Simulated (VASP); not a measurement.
# LiSiP (P-6m2) in VASP: relaxation of cell and atoms with PBE

Aim: the relaxation of cell and atoms of LiSiP with PBE.

All numbers are computed with VASP 6.6.1; they aren't measurements. Logs are shortened: lines on timing, memory, paths and dates and some standing lists are left out, and cuts for length are marked.

### Step 1. The cell of the first run

Symmetry: P-6m2, No. 187, hexagonal system. The conventional cell has a = 3.866 Å, b = 3.866 Å, c = 3.473 Å, α = 90.00°, β = 90.00°, γ = 120.00°. Li (site symmetry -6m2) has 6 Si at 2.83 Å and 6 P at 2.83 Å and 2 Li at 3.47 Å within 3.7 Å. Si (site symmetry -6m2) has 3 P at 2.23 Å and 6 Li at 2.83 Å within 3.0 Å. P (site symmetry -6m2) has 3 Si at 2.23 Å and 6 Li at 2.83 Å within 3.0 Å.

The cell was generated, and may not be a known phase.

### Step 2. Relaxation of cell and atoms, PBE

Contents of INCAR:

```
  PREC = Accurate
  ENCUT = 750
  EDIFF = 1E-7
  ISMEAR = 0
  SIGMA = 0.1
  LREAL = F
  LASPH = T
  NELM = 120
  ALGO = Normal
  ISIF = 3
  LWAVE = F
  LCHARG = F
  GGA = PE
  IBRION = 2
  NSW = 90
  EDIFFG = -0.04
  GGA_COMPAT = F
  NELMIN = 4
```

Contents of KPOINTS:

```
Automatic mesh
0
Gamma
  6 6 6
```

Contents of POSCAR:

```
LiSiP
1.0
    3.8662290500      0.0000000000      0.0000000000
   -1.9331145200      3.3482525700      0.0000000000
    0.0000000000      0.0000000000      3.4733696900
Li Si P
1 1 1
Direct
    0.3333333300      0.6666666700      0.0000000000
    0.6666666700      0.3333333300      0.5000000000
    0.0000000000      0.0000000000      0.5000000000
```

Potentials or basis: VASP PAW PBE potentials, release 64 (Li_sv, Si, P).

Launch:

```sh
$ cat potpaw_PBE.64/Li_sv/POTCAR potpaw_PBE.64/Si/POTCAR potpaw_PBE.64/P/POTCAR > POTCAR
$ mpirun -np 1 vasp_std > vasp.out
```

OUTCAR:

```text
PREC = Accurate
   ENCUT = 750
   EDIFF = 1E-7
   ISMEAR = 0
   LREAL = F
   LASPH = T
   NELM = 120
   ISIF = 3
   GGA = PE
   IBRION = 2
   NSW = 90
   EDIFFG = -0.04
   NELMIN = 4

 ion  position               nearest neighbor table
   1  0.333  0.667  0.000-   2 2.83   2 2.83   2 2.83   2 2.83   2 2.83   2 2.83
   2  0.667  0.333  0.500-   3 2.23   3 2.23   3 2.23   1 2.83   1 2.83   1 2.83   1 2.83   1 2.83
                             1 2.83
   3  0.000  0.000  0.500-   2 2.23   2 2.23   2 2.23

  LATTYP: Found a hexagonal cell.
 ALAT       =     3.8662290500
 C/A-ratio  =     0.8983869411

  Lattice vectors:

 A1 = (   3.8662290500,   0.0000000000,   0.0000000000)
 A2 = (  -1.9331145200,   3.3482525700,   0.0000000000)
 A3 = (   0.0000000000,   0.0000000000,   3.4733696900)

Analysis of symmetry for initial positions (statically):
=====================================================================
 Subroutine PRICEL returns:
 Original cell was already a primitive cell.

 Routine SETGRP: Setting up the symmetry group for a
 hexagonal supercell.

 Subroutine GETGRP returns: Found 12 space group operations
 (whereof 12 operations were pure point group operations)
 out of a pool of 24 trial point group operations.

The static configuration has the point symmetry D_3h.

Analysis of symmetry for dynamics (positions and initial velocities):
=====================================================================
 Subroutine PRICEL returns:
 Original cell was already a primitive cell.

 Routine SETGRP: Setting up the symmetry group for a
 hexagonal supercell.

 Subroutine GETGRP returns: Found 12 space group operations
 (whereof 12 operations were pure point group operations)
 out of a pool of 24 trial point group operations.

The dynamic configuration has the point symmetry D_3h.

 Subroutine INISYM returns: Found 12 space group operations
 (whereof 12 operations are pure point group operations),
 and found     1 'primitive' translations

----------------------------------------------------------------------------------------

                                     Primitive cell

  volume of cell :      44.9632

  direct lattice vectors                    reciprocal lattice vectors
     3.866229050  0.000000000  0.000000000     0.258649963  0.149331625  0.000000000
    -1.933114520  3.348252570  0.000000000     0.000000000  0.298663252  0.000000000
[... 105 lines left out ...]
   IMIX   =      4    mixing-type and parameters
     AMIX     =   0.40;   BMIX     =  1.00
     AMIX_MAG =   1.60;   BMIX_MAG =  1.00
  volume/ion in A,a.u.               =      14.99       101.14
  Fermi-wavevector in a.u.,A,eV,Ry     =   1.054022  1.991813 15.115559  1.110962
  Thomas-Fermi vector in A             =   2.189166
   LORBIT       =      0    0 simple, 1 ext, 2 COOP (PROOUT), +10 PAW based schemes
   GGA     = PE    functional components
   LHFCALC =     F    Hartree Fock is set to
   AEXX    =    0.0000 exact exchange contribution
   IVDW    =     0    specifies the selected vdW correction
   LEPSILON=     F    determine dielectric tensor
   LRPA    =     F    only Hartree local field effects (RPA)
 conjugate gradient relaxation of ions
 non-spin polarized calculation
 Gauss-broadening in eV      SIGMA  =   0.10
  energy-cutoff  :      750.00
  volume of cell :       44.96
 maximum number of plane-waves:      2117
 NGX is ok and might be reduce to    36
   NGX = 17   NGY = 17   NGZ = 15

--------------------------------------- Ionic step        1  -------------------------------------------

 number of electron      12.0000005 magnetization

 Free energy of the ion-electron system (eV)
  ---------------------------------------------------
  ext. energy  EPLUGINS =         0.00000000
  ---------------------------------------------------
  free energy    TOTEN  =       -12.39308096 eV

  energy without entropy =      -12.38325507  energy(sigma->0) =      -12.38816801

------------------------ aborting loop because EDIFF is reached ----------------------------------------

  FORCE on cell =-STRESS in cart. coord.  units (eV):
  Direction    XX          YY          ZZ          XY          YZ          ZX
  --------------------------------------------------------------------------------------
  -------------------------------------------------------------------------------------
  Total        2.5772128      2.5772128      1.3301161      0.0000000      0.0000000      0.0000000
  in kB       91.8341186     91.8341183     47.3961804      0.0000001      0.0000000      0.0000000
  external PRESSURE =      77.0214724 kB  Pullay stress =       0.0000000 kB
[... 135 lines left out ...]
--------------------------------------- Ionic step        5  -------------------------------------------

 number of electron      12.0000002 magnetization

 Free energy of the ion-electron system (eV)
  ---------------------------------------------------
  ext. energy  EPLUGINS =         0.00000000
  ---------------------------------------------------
  free energy    TOTEN  =       -12.52850011 eV

  energy without entropy =      -12.52053388  energy(sigma->0) =      -12.52451699

 E-fermi :   5.6664     XC(G=0):  -9.4044

 val. band max:        5.5951386764   @ k =   0.3333   0.1667   0.1667
 cond. band min:       5.7145123904   @ k =   0.1667   0.1667   0.1667
 fundamental gap:      0.1193737140
 Fermi energy:         5.6663578054

 k-point     1 :       0.0000    0.0000    0.0000
  band No.  band energies     occupation
      1     -41.2598      2.00000
      2      -7.6764      2.00000
      3       1.9819      2.00000
      4       1.9819      2.00000
      5       2.9980      2.00000
      6       3.2885      2.00000
      7       6.0157      0.00000
      8       6.0157      0.00000
      9       8.1597      0.00000
     10      10.9210      0.00000
[... 287 lines left out ...]
 k-point    24 :       0.3333   -0.0000    0.5000
  band No.  band energies     occupation
      1     -41.2587      2.00000
      2      -6.1394      2.00000
      3      -1.7344      2.00000
      4       0.8443      2.00000
      5       1.4528      2.00000
      6       4.7241      2.00000
      7       4.7507      2.00000
      8       9.0118      0.00000
      9       9.6943      0.00000
     10      10.2616      0.00000

 [... further k-points ...]

------------------------ aborting loop because EDIFF is reached ----------------------------------------

  FORCE on cell =-STRESS in cart. coord.  units (eV):
  Direction    XX          YY          ZZ          XY          YZ          ZX
  --------------------------------------------------------------------------------------
  -------------------------------------------------------------------------------------
  Total       -0.0144852     -0.0144852     -0.0120597     -0.0000000      0.0000000      0.0000000
  in kB       -0.4512415     -0.4512415     -0.3756828     -0.0000000      0.0000000      0.0000000
  external PRESSURE =      -0.4260553 kB  Pullay stress =       0.0000000 kB
[... 18 lines left out ...]
  FREE ENERGIE OF THE ION-ELECTRON SYSTEM (eV)
  ---------------------------------------------------
  free  energy   TOTEN  =       -12.5285001077 eV

  energy  without entropy=      -12.5205338768  energy(sigma->0) =      -12.52451699

 reached required accuracy - stopping structural energy minimisation
```

OSZICAR:

```text
N       E                     dE             d eps       ncg     rms          rms(c)
DAV:   1     0.413926072287E+02    0.41393E+02   -0.65544E+03   560   0.145E+03
DAV:   2    -0.853137273725E+01   -0.49924E+02   -0.48448E+02   666   0.199E+02
DAV:   3    -0.123391171135E+02   -0.38077E+01   -0.37626E+01   988   0.451E+01
[... 45 lines left out ...]
DAV:   5    -0.125285027847E+02    0.10743E-04   -0.76034E-05   760   0.591E-02    0.153E-02
DAV:   6    -0.125285001805E+02    0.26043E-05   -0.12409E-05   680   0.223E-02    0.522E-03
DAV:   7    -0.125284998132E+02    0.36729E-06   -0.87494E-07   772   0.732E-03    0.266E-03
DAV:   8    -0.125285000408E+02   -0.22764E-06   -0.61843E-08   350   0.187E-03    0.828E-04
DAV:   9    -0.125285001077E+02   -0.66888E-07   -0.28199E-08   318   0.135E-03
   5 F= -.12528500E+02 E0= -.12524517E+02  d E =-.885492E-02
```

CONTCAR:

```text
LiSiP
   1.00000000000000
     4.0244770773318326    0.0000000002310219    0.0000000000000000
    -2.0122385332611916    3.4852993811507256   -0.0000000000000000
    -0.0000000000000000    0.0000000000000000    3.6667094384309395
  Li              Si              P
     1     1     1
Direct
     0.3333333300000021    0.6666666699999979    0.0000000000000000
     0.6666666699999979    0.3333333300000021    0.5000000000000000
     0.0000000000000000    0.0000000000000000    0.5000000000000000

  0.00000000E+00  0.00000000E+00  0.00000000E+00
  0.00000000E+00  0.00000000E+00  0.00000000E+00
  0.00000000E+00  0.00000000E+00  0.00000000E+00
```

It took 68 s on 1 thread of Intel Xeon 8481C, shared host; peak memory 0.2 GiB.

What came out:

| Property | Result |
| --- | --- |
| Free energy | -12.5285 eV |
| Relaxed volume | 17.14 Å³/atom |
| Relaxed cell | a = 4.024 Å, b = 4.024 Å, c = 3.667 Å, α = 90.00°, β = 90.00°, γ = 120.00° |
| Space group after relaxing (to 0.1 Å) | P-6m2 (No. 187) |
| Energy gained by relaxing | 45.1 meV/atom |
| Ionic steps | 5 |
| Pressure after relaxing | 0.0 GPa |
| Band gap on the k mesh | zero (bands 6 and 7 overlap by 2.64 eV) |

Step by step:
```tsv
step	energy change (eV)	largest force (eV/Å)	pressure (GPa)	volume (Å³)
1	0.0000	0.0000	7.70	44.96
2	-0.1254	0.0000	0.84	49.81
3	-0.1266	0.0000	0.24	50.39
4	-0.1302	0.0000	0.13	50.65
5	-0.1354	0.0000	-0.04	51.43
```

Final structure:
```
CELL_PARAMETERS angstrom
4.02448 0.00000 0.00000
-2.01224 3.48530 0.00000
0.00000 0.00000 3.66671
ATOMIC_POSITIONS crystal
Li 0.33333 0.66667 0.00000
Si 0.66667 0.33333 0.50000
P 0.00000 0.00000 0.50000
```

The gap in the log of VASP goes by the Fermi energy; the results here count the filled bands.